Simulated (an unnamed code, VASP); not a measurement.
## Cu2H3 in VASP and in the unnamed code

The input INCAR:

```
SYSTEM = Cu2H3
ALGO = Normal ; EDIFF = 1E-7
EDIFFG = -0.01 ; ENCUT = 600
GGA = PE ; IBRION = 2
ISIF = 3 ; ISMEAR = 0
LASPH = .TRUE. ; LCHARG = .FALSE.
LREAL = .FALSE. ; LWAVE = .FALSE.
NELM = 80 ; NSW = 100
PREC = Accurate ; SIGMA = 0.1
```

The input KPOINTS:

```
k-points
0
G
  14 14 8
  0 0 0
```

File POSCAR:

```
Cu2H3
1.0
    2.8428562744      0.0000000000      0.0000000000
    0.0000000000      2.8428562744      0.0000000000
    0.0000000000      0.0000000000      4.4747942808
Cu H
2 3
Direct
    0.0000000000      0.0000000000      0.7294378254
    0.5000000000      0.5000000000      0.3273787160
    0.5000000000      0.0000000000      0.9275567773
    0.0000000000      0.5000000000      0.9275567773
    0.0000000000      0.0000000000      0.3580698240
```

Input for the unnamed code:

```yaml
crystal:
  lattice:
    - [2.8428562744, 0.0, 0.0]
    - [0.0, 2.8428562744, 0.0]
    - [0.0, 0.0, 4.4747942808]
  atoms:
    - { symbol: Cu, position: [0.0, 0.0, 0.7294378254] }
    - { symbol: Cu, position: [0.5, 0.5, 0.327378716] }
    - { symbol: H, position: [0.5, 0.0, 0.9275567773] }
    - { symbol: H, position: [0.0, 0.5, 0.9275567773] }
    - { symbol: H, position: [0.0, 0.0, 0.358069824] }
basis:
  ecutwfc: 420
kpoints:
  mp_grid: { grid: [14, 14, 8] }
hamiltonian:
  xc: pbe
scf:
  occupations: { method: gaussian, width: 0.1 }
output:
  forces: true
  stress: true
  eigenvalues: true
  write_density: true
  write_potential: true
  elf: true
  volumetric_format: npy
relax:
  adjacent_minimum: "off"
  f_tol: 0.01
  max_steps: 80
  cell: { stress_tol: 0.05 }
```

Change from the starting cell: species swapped into the Cu3Te2 type (P4mm, No. 99).

Alike in both runs: task relaxation of cell and atoms; functional PBE; k mesh 14 × 14 × 8; occupations gaussian, width 0.1 eV; no spin polarisation.

|  | VASP | unnamed code |
| --- | --- | --- |
| version | VASP 6.6.1 | unnamed code |
| potentials or method | VASP PAW PBE potentials, release 64 (Cu, H) | scalar-relativistic, plane waves, PAW |
| plane-wave cutoff (eV) | 600 | 420 |
| valence electrons in the cell | 25 | 41 |

The unnamed code gave:

```
gap on the k mesh at the Fermi level, each at its own relaxed structure (eV)  : none
relaxed volume (Å³/atom)                                                      : 7.69
relaxed length of the cell vector where the two differ most in proportion (Å) : 4.961
```

Task: What did VASP give for the same quantities?

Result: gap on the k mesh at the Fermi level, each at its own relaxed structure (eV): none; relaxed volume (Å³/atom): 7.66; relaxed length of the cell vector where the two differ most in proportion (Å): 4.932.

A gap of «none» marks a metal or a gap that the smearing closes. VASP's potentials hold 25 valence electrons a cell and the unnamed code's 41, so a difference there can come from the potentials and not from the codes.

Run times:

- unnamed code: 245 s of wall time on 1 thread of an Arm Neoverse V2, started by `dft run input.yaml --threads 1 --pin off --max-ram 2560MiB --backend cpu --events-out ev --progress --plain --runs-dir out`.

Each run was timed once on a shared host, so it is rough. The unnamed code's time covers its whole relaxation, of 14 steps. The unnamed code was a development build. These times show the scale of the cost.
